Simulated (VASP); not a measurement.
# RbSbS3 (Pm-3m) in VASP: a series of runs

The runs below take RbSbS3 through single point, with PBE.

All numbers are computed with VASP 6.6.1; they aren't measurements. Logs are shortened: lines on timing, memory, paths and dates and some standing lists are left out, and cuts for length are marked.

## 1. The cell of the first run

Symmetry: Pm-3m, No. 221, cubic system. Conventional cell: a = 5.248 Å, b = 5.248 Å, c = 5.248 Å, α = 90.00°, β = 90.00°, γ = 90.00°. Rb (site symmetry m-3m) has 6 S at 2.62 Å within 3.5 Å. Sb (site symmetry m-3m) has 12 S at 3.71 Å and 8 Rb at 4.54 Å within 4.9 Å. S (site symmetry 4/mmm) has 2 Rb at 2.62 Å within 3.5 Å.

The cell was generated, and may not be a known phase.

## 2. Single point, PBE

Input file INCAR:

```
SYSTEM = RbSbS3
ALGO = Normal ; EDIFF = 1E-6
ENCUT = 500 ; GGA = PE
GGA_COMPAT = .False. ; ISIF = 2
ISMEAR = 0 ; LASPH = .True.
LCHARG = .True. ; LELF = .True.
LREAL = .False. ; LVHAR = .True.
LWAVE = .False. ; NBANDS = 24
NELM = 120 ; PREC = Accurate
SIGMA = 0.1
```

Input file KPOINTS:

```
k-points
0
Gamma
  4 4 4
  0 0 0
```

Input file POSCAR:

```
RbSbS3
1.0
    5.2479216000      0.0000000000      0.0000000000
    0.0000000000      5.2479216000      0.0000000000
    0.0000000000      0.0000000000      5.2479216000
Rb Sb S
1 1 3
Direct
    0.5000000000      0.5000000000      0.5000000000
    0.0000000000      0.0000000000      0.0000000000
    0.5000000000      0.0000000000      0.5000000000
    0.0000000000      0.5000000000      0.5000000000
    0.5000000000      0.5000000000      0.0000000000
```

Potentials or basis: VASP PAW PBE potentials, release 64 (Rb_sv, Sb, S).

Command:

```bash
> cat potpaw_PBE.64/Rb_sv/POTCAR potpaw_PBE.64/Sb/POTCAR potpaw_PBE.64/S/POTCAR > POTCAR
> mpirun -np 1 vasp_std > vasp.out
```

OUTCAR:

```text
SYSTEM = RbSbS3
   EDIFF = 1E-6
   ENCUT = 500
   GGA = PE
   ISIF = 2
   ISMEAR = 0
   LASPH = .True.
   LREAL = .False.
   NELM = 120
   PREC = Accurate

 ion  position               nearest neighbor table
   1  0.500  0.500  0.500-   3 2.62   4 2.62   5 2.62   5 2.62   3 2.62   4 2.62   2 4.54   2 4.54
                             2 4.54   2 4.54   2 4.54   2 4.54   2 4.54   2 4.54
   2  0.000  0.000  0.000-   1 4.54   1 4.54   1 4.54   1 4.54   1 4.54   1 4.54   1 4.54   1 4.54

   3  0.500  0.000  0.500-   1 2.62   1 2.62
   4  0.000  0.500  0.500-   1 2.62   1 2.62
   5  0.500  0.500  0.000-   1 2.62   1 2.62

  LATTYP: Found a simple cubic cell.
 ALAT       =     5.2479216000

  Lattice vectors:

 A1 = (   5.2479216000,   0.0000000000,   0.0000000000)
 A2 = (   0.0000000000,   5.2479216000,   0.0000000000)
 A3 = (   0.0000000000,   0.0000000000,   5.2479216000)

Analysis of symmetry for initial positions (statically):
=====================================================================
 Subroutine PRICEL returns:
 Original cell was already a primitive cell.

 Routine SETGRP: Setting up the symmetry group for a
 simple cubic supercell.

 Subroutine GETGRP returns: Found 48 space group operations
 (whereof 48 operations were pure point group operations)
 out of a pool of 48 trial point group operations.

The static configuration has the point symmetry O_h .

Analysis of symmetry for dynamics (positions and initial velocities):
=====================================================================
 Subroutine PRICEL returns:
 Original cell was already a primitive cell.

 Routine SETGRP: Setting up the symmetry group for a
 simple cubic supercell.

 Subroutine GETGRP returns: Found 48 space group operations
 (whereof 48 operations were pure point group operations)
 out of a pool of 48 trial point group operations.

The dynamic configuration has the point symmetry O_h .

 Subroutine INISYM returns: Found 48 space group operations
 (whereof 48 operations are pure point group operations),
 and found     1 'primitive' translations

----------------------------------------------------------------------------------------

                                     Primitive cell

  volume of cell :     144.5313

[... 78 lines left out ...]
   NELM   =    120;   NELMIN=  2; NELMDL= -5     # of ELM steps
   EDIFF  = 0.1E-05   stopping-criterion for ELM
   LREAL  =      F    real-space projection
   EDIFFG = 0.1E-04   stopping-criterion for IOM
   NSW    =      0    number of steps for IOM
   IBRION =     -1    ionic relax: 0-MD 1-quasi-New 2-CG
   NFREE  =      0    steps in history (QN), initial steepest desc. (CG)
   ISIF   =      2    stress and relaxation
   ISYM   =      2    0-nonsym 1-usesym 2-fastsym
   POTIM  = 0.5000    time-step for ionic-motion
   TEBEG  =    0.0;   TEEND  =   0.0 temperature during run
   PSTRESS=    0.0 pullay stress
   NELECT =      32.0000    total number of electrons
   NUPDOWN=      -1.0000    fix difference up-down
   EMIN   =  10.00;   EMAX   =-10.00  energy-range for DOS
   EFERMI =   0.00;   METHOD = LEGACY
   ISMEAR =     0;   SIGMA  =   0.10  broadening in eV -4-tet -1-fermi 0-gaus
   EFERMI_NEDOS =   21; number of points for ismear=-14 and -15
   IALGO  =     38    algorithm
   IMIX   =      4    mixing-type and parameters
     AMIX     =   0.40;   BMIX     =  1.00
     AMIX_MAG =   1.60;   BMIX_MAG =  1.00
  volume/ion in A,a.u.               =      28.91       195.07
  Fermi-wavevector in a.u.,A,eV,Ry     =   0.990385  1.871557 13.345450  0.980863
  Thomas-Fermi vector in A             =   2.122052
   LORBIT       =      0    0 simple, 1 ext, 2 COOP (PROOUT), +10 PAW based schemes
   GGA     = PE    functional components
   LHFCALC =     F    Hartree Fock is set to
   AEXX    =    0.0000 exact exchange contribution
   IVDW    =     0    specifies the selected vdW correction
   LEPSILON=     F    determine dielectric tensor
   LRPA    =     F    only Hartree local field effects (RPA)
 non-spin polarized calculation
 Gauss-broadening in eV      SIGMA  =   0.10
  energy-cutoff  :      500.00
  volume of cell :      144.53
 maximum number of plane-waves:      3743
 NGX is ok and might be reduce to    40

 number of electron      32.0000011 magnetization

 Free energy of the ion-electron system (eV)
  ---------------------------------------------------
  ext. energy  EPLUGINS =         0.00000000
  ---------------------------------------------------
  free energy    TOTEN  =       -10.78917198 eV

  energy without entropy =      -10.74145124  energy(sigma->0) =      -10.76531161

 E-fermi :   1.9122     XC(G=0):  -8.7190

 val. band max:        1.8893756251   @ k =   0.5000   0.2500   0.2500
 cond. band min:       2.2117433756   @ k =   0.5000   0.5000   0.0000
 fundamental gap:      0.3223677505
 Fermi energy:         1.9121945938

 k-point     1 :       0.0000    0.0000    0.0000
  band No.  band energies     occupation
      1     -22.9794      2.00000
      2      -9.4745      2.00000
      3      -8.9138      2.00000
      4      -8.9138      2.00000
      5      -7.8990      2.00000
      6      -7.8990      2.00000
[... 259 lines left out ...]
     23       8.7945      0.00000
     24      10.0448      0.00000

------------------------ aborting loop because EDIFF is reached ----------------------------------------

  FORCE on cell =-STRESS in cart. coord.  units (eV):
  Direction    XX          YY          ZZ          XY          YZ          ZX
  --------------------------------------------------------------------------------------
  -------------------------------------------------------------------------------------
  Total        2.1967656      2.1967656      2.1967656      0.0000000      0.0000000     -0.0000000
  in kB       24.3518680     24.3518680     24.3518680      0.0000000      0.0000000     -0.0000000
  external PRESSURE =      24.3518680 kB  Pullay stress =       0.0000000 kB

 VOLUME and BASIS-vectors are now :
 -----------------------------------------------------------------------------
  energy-cutoff  :      500.00
  volume of cell :      144.53
      direct lattice vectors                 reciprocal lattice vectors
     5.247921600  0.000000000  0.000000000     0.190551627  0.000000000  0.000000000
     0.000000000  5.247921600  0.000000000     0.000000000  0.190551627  0.000000000
     0.000000000  0.000000000  5.247921600     0.000000000  0.000000000  0.190551627

 POSITION                                       TOTAL-FORCE (eV/Angst)
 -----------------------------------------------------------------------------------
      2.62396      2.62396      2.62396         0.000000      0.000000      0.000000
      0.00000      0.00000      0.00000         0.000000      0.000000      0.000000
      2.62396      0.00000      2.62396         0.000000      0.000000      0.000000
      0.00000      2.62396      2.62396         0.000000      0.000000      0.000000
      2.62396      2.62396      0.00000         0.000000      0.000000      0.000000
 -----------------------------------------------------------------------------------
    total drift:                                0.000000     -0.000000     -0.000000

  FREE ENERGIE OF THE ION-ELECTRON SYSTEM (eV)
  ---------------------------------------------------
  free  energy   TOTEN  =       -10.7891719836 eV

  energy  without entropy=      -10.7414512407  energy(sigma->0) =      -10.76531161
```

OSZICAR:

```text
N       E                     dE             d eps       ncg     rms          rms(c)
DAV:   1     0.177806741135E+03    0.17781E+03   -0.12364E+04   480   0.107E+03
DAV:   2     0.121856406545E+01   -0.17659E+03   -0.16413E+03   656   0.205E+02
DAV:   3    -0.143399929563E+02   -0.15559E+02   -0.15368E+02   704   0.629E+01
DAV:   4    -0.147967870890E+02   -0.45679E+00   -0.45649E+00   752   0.935E+00
DAV:   5    -0.148067939799E+02   -0.10007E-01   -0.10007E-01   672   0.105E+00    0.166E+01
DAV:   6    -0.108414623600E+02    0.39653E+01   -0.42365E+00   584   0.856E+00    0.997E+00
DAV:   7    -0.108264823827E+02    0.14980E-01   -0.60206E-01   544   0.357E+00    0.577E+00
DAV:   8    -0.109878282616E+02   -0.16135E+00   -0.11309E+00   568   0.252E+00    0.235E+00
DAV:   9    -0.107924638306E+02    0.19536E+00   -0.12236E-01   520   0.164E+00    0.487E-01
DAV:  10    -0.107903985213E+02    0.20653E-02   -0.16680E-02   600   0.518E-01    0.339E-01
DAV:  11    -0.107904521056E+02   -0.53584E-04   -0.10201E-03   664   0.154E-01    0.225E-01
DAV:  12    -0.107897055136E+02    0.74659E-03   -0.25897E-03   568   0.197E-01    0.146E-01
DAV:  13    -0.107891726995E+02    0.53281E-03   -0.45263E-04   536   0.100E-01    0.249E-02
DAV:  14    -0.107891715858E+02    0.11136E-05   -0.27570E-05   608   0.243E-02    0.121E-02
DAV:  15    -0.107891719836E+02   -0.39779E-06   -0.43277E-06   560   0.102E-02
   1 F= -.10789172E+02 E0= -.10765312E+02  d E =-.477207E-01
```

stdout:

```text
POSCAR found type information on POSCAR RbSbS
 POSCAR found :  3 types and       5 ions
 scaLAPACK will be used
 LDA part: xc-table for (Slater+PW92), standard interpolation
 POSCAR, INCAR and KPOINTS ok, starting setup
 FFT: planning ... GRIDC
 FFT: planning ... GRID_SOFT
 FFT: planning ... GRID
 WAVECAR not read
 entering main loop
```

Wall time 44 s (1 thread of Intel Xeon (Emerald Rapids), shared host); peak memory 0.25 GiB.

Results:

```
Free energy            : -10.7892 eV
Pressure               : 2.4 GPa
Band gap on the k mesh : zero (bands 16 and 17 overlap by 1.14 eV)
```

Levels at points of the mesh, in eV from the Fermi level:
```tsv
k point	band 14	band 15	band 16	band 17	band 18	band 19
(0.00, 0.00, 0.00)	-0.53	1.09	1.09	1.09	1.57	1.57
(0.50, 0.00, 0.00)	-0.83	-0.74	-0.15	0.95	0.95	1.05
(0.50, 0.50, 0.00)	-1.13	-1.13	-0.09	0.30	0.97	1.34
(0.50, 0.50, 0.50)	-1.23	0.32	0.32	0.32	1.56	1.56
```

Caveat: spin-orbit coupling is left out, which moves the levels of the heavy elements.

## 3. Single point, PBE

This run uses another cell than the first one, of 30.53 Å³/atom.

Input file INCAR:

```
SYSTEM = RbSbS3
  ALGO = Normal
  EDIFF = 1E-6
  ENCUT = 500
  GGA = PE
  GGA_COMPAT = .False.
  ISIF = 2
  ISMEAR = 1
  LASPH = .True.
  LCHARG = .False.
  LREAL = .False.
  LWAVE = .False.
  NBANDS = 24
  NELM = 120
  PREC = Accurate
  SIGMA = 0.1
```

Input file KPOINTS:

```
k-points
0
Gamma
  8 8 8
  0 0 0
```

POSCAR: that of step 2 with these lines changed.

```diff
@@ -2,5 +2,5 @@
 1.0
-    5.2479216000      0.0000000000      0.0000000000
-    0.0000000000      5.2479216000      0.0000000000
-    0.0000000000      0.0000000000      5.2479216000
+    5.3444971539      0.0000000000      0.0000000000
+    0.0000000000      5.3444971539      0.0000000000
+    0.0000000000      0.0000000000      5.3444971539
 Rb Sb S
```

Potentials or basis: VASP PAW PBE potentials, release 64 (Rb_sv, Sb, S).

Command:

```bash
> cat potpaw_PBE.64/Rb_sv/POTCAR potpaw_PBE.64/Sb/POTCAR potpaw_PBE.64/S/POTCAR > POTCAR
> mpirun -np 1 vasp_std > vasp.out
```

OUTCAR:

```text
SYSTEM = RbSbS3
   EDIFF = 1E-6
   ENCUT = 500
   GGA = PE
   ISIF = 2
   ISMEAR = 1
   LASPH = .True.
   LREAL = .False.
   NELM = 120
   PREC = Accurate

 ion  position               nearest neighbor table
   1  0.500  0.500  0.500-   3 2.67   4 2.67   5 2.67   5 2.67   3 2.67   4 2.67   2 4.63   2 4.63
                             2 4.63   2 4.63   2 4.63   2 4.63   2 4.63   2 4.63
   2  0.000  0.000  0.000-   1 4.63   1 4.63   1 4.63   1 4.63   1 4.63   1 4.63   1 4.63   1 4.63

   3  0.500  0.000  0.500-   1 2.67   1 2.67
   4  0.000  0.500  0.500-   1 2.67   1 2.67
   5  0.500  0.500  0.000-   1 2.67   1 2.67

  LATTYP: Found a simple cubic cell.
 ALAT       =     5.3444971539

  Lattice vectors:

 A1 = (   5.3444971539,   0.0000000000,   0.0000000000)
 A2 = (   0.0000000000,   5.3444971539,   0.0000000000)
 A3 = (   0.0000000000,   0.0000000000,   5.3444971539)

Analysis of symmetry for initial positions (statically):
=====================================================================
[... 178 lines left out ...]

 E-fermi :   1.7356     XC(G=0):  -8.4864

 val. band max:        1.7140641906   @ k =   0.5000   0.5000   0.3750
 cond. band min:       1.7457260915   @ k =   0.5000   0.3750   0.3750
 fundamental gap:      0.0316619009
 Fermi energy:         1.7355914961

 k-point     1 :       0.0000    0.0000    0.0000
  band No.  band energies     occupation
      1     -23.6876      2.00000
      2      -9.7850      2.00000
      3      -9.2872      2.00000
      4      -9.2872      2.00000
      5      -8.4547      2.00000
      6      -8.4547      2.00000
[... 637 lines left out ...]
     23       9.3475      0.00000
     24       9.4466      0.00000

 [... further k-points ...]

------------------------ aborting loop because EDIFF is reached ----------------------------------------

  FORCE on cell =-STRESS in cart. coord.  units (eV):
  Direction    XX          YY          ZZ          XY          YZ          ZX
  --------------------------------------------------------------------------------------
  -------------------------------------------------------------------------------------
  Total       -0.0186326     -0.0186326     -0.0186326     -0.0000000      0.0000000     -0.0000000
  in kB       -0.1955526     -0.1955526     -0.1955526     -0.0000000      0.0000000     -0.0000000
  external PRESSURE =      -0.1955526 kB  Pullay stress =       0.0000000 kB

 VOLUME and BASIS-vectors are now :
 -----------------------------------------------------------------------------
  energy-cutoff  :      500.00
  volume of cell :      152.66
      direct lattice vectors                 reciprocal lattice vectors
     5.344497154  0.000000000  0.000000000     0.187108342  0.000000000  0.000000000
     0.000000000  5.344497154  0.000000000     0.000000000  0.187108342  0.000000000
     0.000000000  0.000000000  5.344497154     0.000000000  0.000000000  0.187108342

 POSITION                                       TOTAL-FORCE (eV/Angst)
 -----------------------------------------------------------------------------------
      2.67225      2.67225      2.67225         0.000000      0.000000      0.000000
      0.00000      0.00000      0.00000         0.000000      0.000000      0.000000
      2.67225      0.00000      2.67225         0.000000      0.000000      0.000000
      0.00000      2.67225      2.67225         0.000000      0.000000      0.000000
      2.67225      2.67225      0.00000         0.000000      0.000000      0.000000
 -----------------------------------------------------------------------------------
    total drift:                                0.000000     -0.000000     -0.000000

  FREE ENERGIE OF THE ION-ELECTRON SYSTEM (eV)
  ---------------------------------------------------
  free  energy   TOTEN  =       -10.8244081262 eV

  energy  without entropy=      -10.8282173385  energy(sigma->0) =      -10.82567786
```

OSZICAR:

```text
N       E                     dE             d eps       ncg     rms          rms(c)
DAV:   1     0.185977949962E+03    0.18598E+03   -0.12463E+04  1680   0.107E+03
DAV:   2     0.237926989465E+01   -0.18360E+03   -0.17221E+03  2400   0.203E+02
DAV:   3    -0.140956951545E+02   -0.16475E+02   -0.16277E+02  2296   0.641E+01
DAV:   4    -0.148249689596E+02   -0.72927E+00   -0.72846E+00  2736   0.107E+01
DAV:   5    -0.148364805913E+02   -0.11512E-01   -0.11511E-01  2304   0.117E+00    0.140E+01
DAV:   6    -0.109160450989E+02    0.39204E+01   -0.48315E+00  1992   0.890E+00    0.776E+00
DAV:   7    -0.109438648640E+02   -0.27820E-01   -0.76775E-01  1968   0.409E+00    0.574E+00
DAV:   8    -0.114802009613E+02   -0.53634E+00   -0.17503E+00  2056   0.372E+00    0.446E+00
DAV:   9    -0.108269550479E+02    0.65325E+00   -0.41901E-01  1880   0.299E+00    0.904E-01
DAV:  10    -0.108269801362E+02   -0.25088E-04   -0.49257E-02  2160   0.927E-01    0.491E-01
DAV:  11    -0.108300941850E+02   -0.31140E-02   -0.66909E-03  2128   0.456E-01    0.445E-01
DAV:  12    -0.108267317775E+02    0.33624E-02   -0.86806E-03  2096   0.470E-01    0.339E-01
DAV:  13    -0.108244263022E+02    0.23055E-02   -0.19860E-03  2016   0.232E-01    0.110E-01
DAV:  14    -0.108244225104E+02    0.37917E-05   -0.25470E-04  2112   0.872E-02    0.341E-02
DAV:  15    -0.108244192154E+02    0.32951E-05   -0.39256E-05  2312   0.317E-02    0.274E-02
DAV:  16    -0.108244124977E+02    0.67177E-05   -0.53746E-06  2168   0.122E-02    0.133E-02
DAV:  17    -0.108244089383E+02    0.35594E-05   -0.65929E-06  2096   0.112E-02    0.568E-03
DAV:  18    -0.108244081262E+02    0.81212E-06   -0.12946E-06  1648   0.532E-03
   1 F= -.10824408E+02 E0= -.10825678E+02  d E =0.380921E-02
```

Run time: 1.8 min. Hardware: 1 thread of Intel Xeon 8481C, shared host; peak memory 0.31 GiB.

Results:

| Quantity | Value |
| --- | --- |
| Free energy | -10.8244 eV |
| Pressure | 0.0 GPa |
| Band gap on the k mesh | zero (bands 16 and 17 overlap by 0.86 eV) |

Caveat: spin-orbit coupling is left out, which moves the levels of the heavy elements.

The gap in the log of VASP goes by the Fermi energy; the results here count the filled bands.